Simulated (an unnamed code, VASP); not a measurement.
# Ga2AsP: VASP beside the unnamed code

```
P Ga As
1.0
     3.93133    0.00000    0.00000
     0.00000    3.93133    0.00000
     0.00000    0.00000    5.55318
P Ga As
1 2 1
Direct
  0.00000 0.00000 0.00000
  0.00000 0.50000 0.75853
  0.50000 0.00000 0.24147
  0.50000 0.50000 0.50000
```

Alike in both runs: task single point; functional r2SCAN; k mesh 6 × 6 × 6; no spin polarisation.

```csv
,VASP,unnamed code
version,VASP 6.6.1,unnamed code
potentials or method,"VASP PAW PBE potentials, release 64 (P, Ga_d, As)","plane waves, PAW"
plane-wave cutoff (eV),520,500
occupations,"gaussian, width 0.01 eV",fixed
valence electrons in the cell,36,46
```

|  | VASP | unnamed code | unnamed code less VASP |
| --- | --- | --- | --- |
| gap on the k mesh at the Fermi level (eV) | 1.55 | 1.56 | +0.006 |
| pressure (GPa) | 0.0 | 0.0 | -0.03 |
| rms of the force components (eV/Å) | 0.010 | 0.000 | -0.0096 |

VASP's potentials were made for PBE, not for r2SCAN. VASP's potentials hold 36 valence electrons a cell and the unnamed code's 46, so a difference there can come from the potentials and not from the codes.

Run times:

- unnamed code: 12 s of wall time on 2 threads of an Arm Neoverse V2, started by `dft run input.yaml --threads 2 --pin off --max-ram 2764MiB --backend cpu --events-out ev --progress --plain --runs-dir out`.

Each time is that of a single run on a shared host, so it is rough. A run may also have computed things that aren't shown. The unnamed code was a development build. These times show the scale of the cost.
